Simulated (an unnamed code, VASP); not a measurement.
SiC in VASP and in the unnamed code

```
CELL_PARAMETERS angstrom
0.00000 2.18388 2.15665
2.18388 0.00000 2.15665
2.18388 2.18388 0.00000
ATOMIC_POSITIONS crystal
Si 0.00000 0.00000 0.00000
C 0.25000 0.25000 0.25000
```

Change from the starting cell: strained cell.

Alike in both runs: task relaxation of the atoms; functional PBEsol; k mesh 10 × 10 × 10; occupations gaussian, width 0.02 eV; no spin polarisation.

|  | VASP | unnamed code |
| --- | --- | --- |
| version | VASP 6.6.1 | unnamed code |
| potentials or method | VASP PAW PBE potentials, release 64 (Si, C) | scalar-relativistic, plane waves, PAW |
| plane-wave cutoff (eV) | 520 | 420 |
| valence electrons in the cell | 8 | 8 |

|  | VASP | unnamed code | unnamed code less VASP |
| --- | --- | --- | --- |
| gap on the k mesh at the Fermi level, each at its own relaxed structure (eV) | 1.10 | 1.11 | +0.010 |

VASP's potentials were made for PBE, not for PBEsol. The unnamed code's warnings: stress scf threshold loose.

Noted on VASP's run: the relaxation stopped at its first step, so nothing moved.

How long it took:

|  | VASP | unnamed code |
| --- | --- | --- |
| wall time | not given | 0.88 s |
| run on | 1 core | 4 threads |
| processor | Intel Xeon 8259CL | Intel Xeon 6975P-C (Granite Rapids) |
| launch command | `mpirun -np 1 vasp_std > vasp.out` | `dft run input.yaml --threads 4 --pin off --max-ram 8192MiB --backend cpu --events-out ev --progress --plain --runs-dir out` |

Each time is that of a single run on a shared host, so it is rough. The unnamed code's time covers its whole relaxation. The unnamed code was a development build.
